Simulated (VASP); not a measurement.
Set up this calculation in VASP 6.6.1, as the native input.

```
Task                   : single point
Functional             : r2SCAN
Potentials or basis    : VASP PAW PBE potentials, release 64 (B, Al, Sb)
Cutoff                 : 550 eV
k mesh                 : 6 × 6 × 6
Occupations            : fermi-dirac, width 0.02 eV
Spin                   : no spin polarisation
Dipole correction      : no
Further INCAR settings : ALGO = Normal; EDIFF = 1e-06; NBANDS = 16
```

The system is AlBSb2.

```
CELL_PARAMETERS angstrom
1.97390 1.13963 6.61766
-1.97390 1.13963 6.61766
0.00000 -2.27926 6.61766
ATOMIC_POSITIONS crystal
B 0.99863 0.99863 0.99863
Al 0.49885 0.49885 0.49885
Sb 0.36688 0.36688 0.36688
Sb 0.88564 0.88564 0.88564
```

The input as run:

POSCAR

```
AlBSb2
1.0
    1.9738952001      1.1396289251      6.6176609694
   -1.9738952001      1.1396289251      6.6176609694
    0.0000000000     -2.2792578502      6.6176609694
B Al Sb
1 1 2
Direct
    0.9986268320     -0.0013731680     -0.0013731680
    0.4988472628      0.4988472628      0.4988472628
    0.3668812456      0.3668812456      0.3668812456
    0.8856446596      0.8856446596      0.8856446596
```

INCAR.step1

```
SYSTEM = AlBSb2
PREC = Accurate ; ENCUT = 550
ISMEAR = -1 ; SIGMA = 0.02
LREAL = .False. ; LASPH = .True.
NELM = 120 ; NBANDS = 16
GGA = PE ; ALGO = Normal
EDIFF = 1E-5 ; LWAVE = .True.
LCHARG = .False. ; GGA_COMPAT = .False.
```

INCAR.step2

```
SYSTEM = AlBSb2
PREC = Accurate ; ENCUT = 550
EDIFF = 1E-6 ; ISMEAR = -1
SIGMA = 0.02 ; LREAL = .False.
LASPH = .True. ; NELM = 120
ALGO = Normal ; ISIF = 2
LWAVE = .False. ; LCHARG = .True.
METAGGA = R2SCAN ; LMIXTAU = .True.
LELF = .True. ; LVHAR = .True.
NBANDS = 16 ; ISTART = 1
GGA_COMPAT = .False.
```

KPOINTS

```
regular mesh
0
Gamma
  6 6 6
  0 0 0
```

Potentials or basis: VASP PAW PBE potentials, release 64 (B, Al, Sb).

Run with:

```console
$ cat potpaw_PBE.64/B/POTCAR potpaw_PBE.64/Al/POTCAR potpaw_PBE.64/Sb/POTCAR > POTCAR
$ cp INCAR.step1 INCAR
$ mpirun -np 1 vasp_std > vasp.out
$ cp INCAR.step2 INCAR
$ mpirun -np 1 vasp_std > vasp.out
```

Results of the run:

| Item | Value |
| --- | --- |
| Pressure | 5.4 GPa |
| Largest force | 0.236 eV/Å |
| Band gap on the k mesh | 0.16 eV |

Caveat: the cell stands under pressure; semilocal functionals underestimate gaps, and a narrow one can read as zero; the PAW data sets were made with another functional, which shifts forces and pressure a little; spin-orbit coupling is left out, which moves the levels of the heavy elements.

Wall time 9.4 min on 1 thread of Intel(R) Xeon(R) Processor (Emerald Rapids), on a shared host, peak memory 0.46 GiB.
